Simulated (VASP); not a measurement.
# GaGeO4 (P-6m2) in VASP: relaxation of cell and atoms with PBE

Aim: the relaxation of cell and atoms of GaGeO4 with PBE.

Program: VASP 6.6.1. These are calculated values, not measurements. Logs are shortened: lines on timing, memory, paths and dates and some standing lists are left out, and cuts for length are marked.

## 1. The cell of the first run

It takes space group P-6m2 (No. 187, hexagonal). The conventional cell has a = 5.552 Å, b = 5.552 Å, c = 2.727 Å, α = 90.00°, β = 90.00°, γ = 120.00°. Within 3.6 Å of Ga (site symmetry -6m2) lie 2 Ga at 2.73 Å and 15 O at 3.10 to 3.21 Å and 3 Ge at 3.21 Å. Within 2.6 Å of Ge (site symmetry -6m2) lie 6 O at 1.96 Å. Within 3.0 Å of O (site symmetry -6m2) lie 8 O at 2.26 to 2.73 Å. O (site symmetry mm2) has 2 Ge at 1.96 Å and 4 O at 2.26 to 2.44 Å within 2.6 Å.

The cell was generated, and may not be a known phase.

## 2. Relaxation of cell and atoms, PBE

The input, INCAR:

```
SYSTEM = GaGeO4
PREC = Accurate
ENCUT = 600
EDIFF = 1E-6
ISMEAR = 0
SIGMA = 0.1
LREAL = .FALSE.
LASPH = .TRUE.
NELM = 80
ALGO = Normal
ISIF = 3
LWAVE = .FALSE.
LCHARG = .FALSE.
GGA = PE
IBRION = 2
NSW = 100
EDIFFG = -0.01
```

The input, KPOINTS:

```
Automatic mesh
0
G
  12 12 14
  0 0 0
```

The input, POSCAR:

```
GaGeO4
1.0
    5.5515833221      0.0000000000      0.0000000000
   -2.7757916611      4.8078121882      0.0000000000
    0.0000000000      0.0000000000      2.7272614355
Ga Ge O
1 1 4
Direct
    0.0000000000      0.0000000000      0.0000000000
    0.3333333333      0.6666666667      0.0000000000
    0.6666666667      0.3333333333      0.0000000000
    0.4798790519      0.9597581038      0.5000000000
    0.0402418962      0.5201209481      0.5000000000
    0.4798790519      0.5201209481      0.5000000000
```

Potentials or basis: VASP PAW PBE potentials, release 64 (Ga_d, Ge_d, O).

The run is started by

```bash
cat potpaw_PBE.64/Ga_d/POTCAR potpaw_PBE.64/Ge_d/POTCAR potpaw_PBE.64/O/POTCAR > POTCAR
mpirun -np 1 vasp_std > vasp.out
```

OUTCAR:

```text
SYSTEM = GaGeO4
   PREC = Accurate
   ENCUT = 600
   EDIFF = 1E-6
   ISMEAR = 0
   LREAL = .FALSE.
   LASPH = .TRUE.
   NELM = 80
   ISIF = 3
   GGA = PE
   IBRION = 2
   NSW = 100
   EDIFFG = -0.01

 ion  position               nearest neighbor table
   1  0.000  0.000  0.000-
   2  0.333  0.667  0.000-   5 1.96   5 1.96   4 1.96   4 1.96   6 1.96   6 1.96
   3  0.667  0.333  0.000-
   4  0.480  0.960  0.500-   2 1.96   2 1.96
   5  0.040  0.520  0.500-   2 1.96   2 1.96
   6  0.480  0.520  0.500-   2 1.96   2 1.96

  LATTYP: Found a hexagonal cell.
 ALAT       =     5.5515833221
 C/A-ratio  =     0.4912583091

  Lattice vectors:

 A1 = (   5.5515833221,   0.0000000000,   0.0000000000)
 A2 = (  -2.7757916611,   4.8078121882,   0.0000000000)
 A3 = (   0.0000000000,   0.0000000000,   2.7272614355)

Analysis of symmetry for initial positions (statically):
=====================================================================
 Subroutine PRICEL returns:
 Original cell was already a primitive cell.

 Routine SETGRP: Setting up the symmetry group for a
 hexagonal supercell.

 Subroutine GETGRP returns: Found 12 space group operations
 (whereof 12 operations were pure point group operations)
 out of a pool of 24 trial point group operations.

The static configuration has the point symmetry D_3h.

Analysis of symmetry for dynamics (positions and initial velocities):
=====================================================================
 Subroutine PRICEL returns:
 Original cell was already a primitive cell.

 Routine SETGRP: Setting up the symmetry group for a
 hexagonal supercell.

 Subroutine GETGRP returns: Found 12 space group operations
 (whereof 12 operations were pure point group operations)
 out of a pool of 24 trial point group operations.

The dynamic configuration has the point symmetry D_3h.

 Subroutine INISYM returns: Found 12 space group operations
 (whereof 12 operations are pure point group operations),
 and found     1 'primitive' translations

----------------------------------------------------------------------------------------

                                     Primitive cell

  volume of cell :      72.7933

  direct lattice vectors                    reciprocal lattice vectors
     5.551583322  0.000000000  0.000000000     0.180128792  0.103997407  0.000000000
    -2.775791661  4.807812188  0.000000000     0.000000000  0.207994814  0.000000000
     0.000000000  0.000000000  2.727261435     0.000000000  0.000000000  0.366668185

  length of vectors
     5.551583322  5.551583322  2.727261435     0.207994814  0.207994814  0.366668185

  position of ions in fractional coordinates (direct lattice)
     0.000000000  0.000000000  0.000000000
     0.333333333  0.666666667  0.000000000
     0.666666667  0.333333333  0.000000000
     0.479879052  0.959758104  0.500000000
     0.040241896  0.520120948  0.500000000
     0.479879052  0.520120948  0.500000000

  ion indices of the primitive-cell ions
   primitive index   ion index
                 1           1
                 2           2
                 3           3
                 4           4
                 5           5
                 6           6

----------------------------------------------------------------------------------------

 KPOINTS: Automatic mesh

Automatic generation of k-mesh.
 Grid dimensions read from file:
 generate k-points for:   12   12   14

 Generating k-lattice:

  Cartesian coordinates                     Fractional coordinates (reciprocal lattice)
     0.015010733  0.008666451  0.000000000     0.083333333  0.000000000  0.000000000
     0.000000000  0.017332901  0.000000000     0.000000000  0.083333333  0.000000000
     0.000000000  0.000000000  0.026190585     0.000000000  0.000000000  0.071428571

  Length of vectors
     0.017332901  0.017332901  0.026190585

  Shift w.r.t. Gamma in fractional coordinates (k-lattice)
     0.000000000  0.000000000  0.000000000

 Subroutine IBZKPT returns following result:
 ===========================================

 Found    152 irreducible k-points:

 Following reciprocal coordinates:
            Coordinates               Weight
  0.000000  0.000000  0.000000      1.000000
  0.083333  0.000000  0.000000      6.000000
  0.166667  0.000000  0.000000      6.000000
  0.250000  0.000000  0.000000      6.000000
  0.333333  0.000000  0.000000      6.000000
  0.416667  0.000000  0.000000      6.000000
[... 16 lines left out ...]
  0.250000  0.000000  0.071429     12.000000
  0.333333  0.000000  0.071429     12.000000
 [... further k-points ...]
   k-points           NKPTS =    152   k-points in BZ     NKDIM =    152   number of bands    NBANDS=     30
   number of dos      NEDOS =    301   number of ions     NIONS =      6
   total plane-waves  NPLWV =  55296
   dimension x,y,z NGX =    48 NGY =   48 NGZ =   24
   dimension x,y,z NGXF=    96 NGYF=   96 NGZF=   48
   ions per type =               1   1   4
   NGX,Y,Z   is equivalent  to a cutoff of  14.37, 14.37, 14.63 a.u.
   NGXF,Y,Z  is equivalent  to a cutoff of  28.75, 28.75, 29.26 a.u.
 SYSTEM =  GaGeO4
   PREC   = accura    normal or accurate (medium, high low for compatibility)
   ISTART =      0    job   : 0-new  1-cont  2-samecut
   ICHARG =      2    charge: 1-file 2-atom 10-const
   ISPIN  =      1    spin polarized calculation?
   LNONCOLLINEAR =      F non collinear calculations
   LSORBIT =      F    spin-orbit coupling
   LASPH  =      T    aspherical Exc in radial PAW
   ENCUT  =  600.0 eV  44.10 Ry    6.64 a.u.  11.09 11.09  5.45*2*pi/ulx,y,z
   NELM   =     80;   NELMIN=  2; NELMDL= -5     # of ELM steps
   EDIFF  = 0.1E-05   stopping-criterion for ELM
   LREAL  =      F    real-space projection
   EDIFFG = -.1E-01   stopping-criterion for IOM
   NSW    =    100    number of steps for IOM
   IBRION =      2    ionic relax: 0-MD 1-quasi-New 2-CG
   NFREE  =      1    steps in history (QN), initial steepest desc. (CG)
   ISIF   =      3    stress and relaxation
   ISYM   =      2    0-nonsym 1-usesym 2-fastsym
   POTIM  = 0.5000    time-step for ionic-motion
   TEBEG  =    0.0;   TEEND  =   0.0 temperature during run
   PSTRESS=    0.0 pullay stress
   NELECT =      51.0000    total number of electrons
   NUPDOWN=      -1.0000    fix difference up-down
   EMIN   =  10.00;   EMAX   =-10.00  energy-range for DOS
   EFERMI =   0.00;   METHOD = LEGACY
   ISMEAR =     0;   SIGMA  =   0.10  broadening in eV -4-tet -1-fermi 0-gaus
   EFERMI_NEDOS =   21; number of points for ismear=-14 and -15
   IALGO  =     38    algorithm
   IMIX   =      4    mixing-type and parameters
     AMIX     =   0.40;   BMIX     =  1.00
     AMIX_MAG =   1.60;   BMIX_MAG =  1.00
  volume/ion in A,a.u.               =      12.13        81.87
  Fermi-wavevector in a.u.,A,eV,Ry     =   1.454012  2.747683 28.764750  2.114149
  Thomas-Fermi vector in A             =   2.571212
   LORBIT       =      0    0 simple, 1 ext, 2 COOP (PROOUT), +10 PAW based schemes
   GGA     = PE    functional components
   LHFCALC =     F    Hartree Fock is set to
   AEXX    =    0.0000 exact exchange contribution
   IVDW    =     0    specifies the selected vdW correction
   LEPSILON=     F    determine dielectric tensor
   LRPA    =     F    only Hartree local field effects (RPA)
 conjugate gradient relaxation of ions
 non-spin polarized calculation
 Gauss-broadening in eV      SIGMA  =   0.10
  energy-cutoff  :      600.00
  volume of cell :       72.79
 maximum number of plane-waves:      2451
 NGX is ok and might be reduce to    48

--------------------------------------- Ionic step        1  -------------------------------------------

 number of electron      51.0000002 magnetization

 Free energy of the ion-electron system (eV)
  ---------------------------------------------------
  ext. energy  EPLUGINS =         0.00000000
  ---------------------------------------------------
  free energy    TOTEN  =       -26.54507432 eV

  energy without entropy =      -26.52731906  energy(sigma->0) =      -26.53619669

------------------------ aborting loop because EDIFF is reached ----------------------------------------

  FORCE on cell =-STRESS in cart. coord.  units (eV):
  Direction    XX          YY          ZZ          XY          YZ          ZX
  --------------------------------------------------------------------------------------
  -------------------------------------------------------------------------------------
  Total       -0.0411850     -0.0411850     -0.4278849      0.0000000      0.0000000     -0.0000000
  in kB       -0.9064812     -0.9064812     -9.4177329      0.0000000      0.0000000     -0.0000000
  external PRESSURE =      -3.7435651 kB  Pullay stress =       0.0000000 kB
[... 185 lines left out ...]
  energy  without entropy=      -26.5280992243  energy(sigma->0) =      -26.53689277

--------------------------------------- Ionic step        6  -------------------------------------------

 number of electron      51.0000000 magnetization

 Free energy of the ion-electron system (eV)
  ---------------------------------------------------
  ext. energy  EPLUGINS =         0.00000000
  ---------------------------------------------------
  free energy    TOTEN  =       -26.54569815 eV

  energy without entropy =      -26.52809210  energy(sigma->0) =      -26.53689512

 E-fermi :   3.3638     XC(G=0): -10.9026

 val. band max:        3.3556582963   @ k =   0.1667   0.0833   0.3571
 cond. band min:       3.3673557974   @ k =   0.2500   0.0000   0.0714
 fundamental gap:      0.0116975010
 Fermi energy:         3.3638348035

 k-point     1 :       0.0000    0.0000    0.0000
  band No.  band energies     occupation
      1     -21.3046      2.00000
      2     -21.1925      2.00000
      3     -21.1925      2.00000
      4     -21.1093      2.00000
      5     -21.1093      2.00000
      6     -16.7715      2.00000
[... 781 lines left out ...]
     29       6.9876      0.00000
     30       7.6398      0.00000

 [... further k-points ...]

------------------------ aborting loop because EDIFF is reached ----------------------------------------

  FORCE on cell =-STRESS in cart. coord.  units (eV):
  Direction    XX          YY          ZZ          XY          YZ          ZX
  --------------------------------------------------------------------------------------
  -------------------------------------------------------------------------------------
  Total       -0.0188460     -0.0188460     -0.0500356      0.0000000      0.0000000      0.0000000
  in kB       -0.4158780     -0.4158780     -1.1041448      0.0000000      0.0000000      0.0000000
  external PRESSURE =      -0.6453003 kB  Pullay stress =       0.0000000 kB
[... 21 lines left out ...]
  FREE ENERGIE OF THE ION-ELECTRON SYSTEM (eV)
  ---------------------------------------------------
  free  energy   TOTEN  =       -26.5456981513 eV

  energy  without entropy=      -26.5280920976  energy(sigma->0) =      -26.53689512

 reached required accuracy - stopping structural energy minimisation
```

It took 7.9 min on 1 thread of Intel Xeon 6975P-C (Granite Rapids), shared host; peak memory 0.52 GiB.

Results:

```
Free energy                           : -26.5457 eV
Relaxed volume                        : 12.10 Å³/atom
Relaxed cell                          : a = 5.551 Å, b = 5.551 Å, c = 2.720 Å, α = 90.00°, β = 90.00°, γ = 120.00°
Space group after relaxing (to 0.1 Å) : P-6m2 (No. 187)
Energy gained by relaxing             : 0.1 meV/atom
Ionic steps                           : 6
Pressure after relaxing               : -0.1 GPa
Largest force after relaxing          : 0.006 eV/Å
Band gap on the k mesh                : zero (an odd number of electrons rules out a gap without spin polarisation)
```

Forces in eV/Å, atoms in the order of the input:
```
Ga   0.000  0.000  0.000
Ge   0.000  0.000  0.000
O    0.000  0.000  0.000
O    0.000 -0.006  0.000
O    0.005  0.003  0.000
O   -0.005  0.003  0.000
```

Step by step:
| step | energy change (eV) | largest force (eV/Å) | pressure (GPa) | volume (Å³) |
| --- | --- | --- | --- | --- |
| 1 | 0.0000 | 0.0145 | -0.37 | 72.79 |
| 2 | -0.0006 | 0.0218 | 0.16 | 72.49 |
| 3 | -0.0006 | 0.0205 | -0.03 | 72.55 |
| 4 | -0.0006 | 0.0205 | 0.13 | 72.54 |
| 5 | -0.0006 | 0.0215 | 0.08 | 72.55 |
| 6 | -0.0006 | 0.0060 | -0.06 | 72.60 |

Final structure:
```yaml
crystal:
  lattice:
    - [5.55131, 0.00000, 0.00000]
    - [-2.77565, 4.80757, 0.00000]
    - [0.00000, 0.00000, 2.72046]
  atoms:
    - { symbol: Ga, position: [0.00000, 0.00000, 0.00000] }
    - { symbol: Ge, position: [0.33333, 0.66667, 0.00000] }
    - { symbol: O, position: [0.66667, 0.33333, 0.00000] }
    - { symbol: O, position: [0.48004, 0.96009, 0.50000] }
    - { symbol: O, position: [0.03991, 0.51996, 0.50000] }
    - { symbol: O, position: [0.48004, 0.51996, 0.50000] }
```

Caveat: an odd number of electrons without spin polarisation forces a metal; a magnetic or distorted state may lie lower.
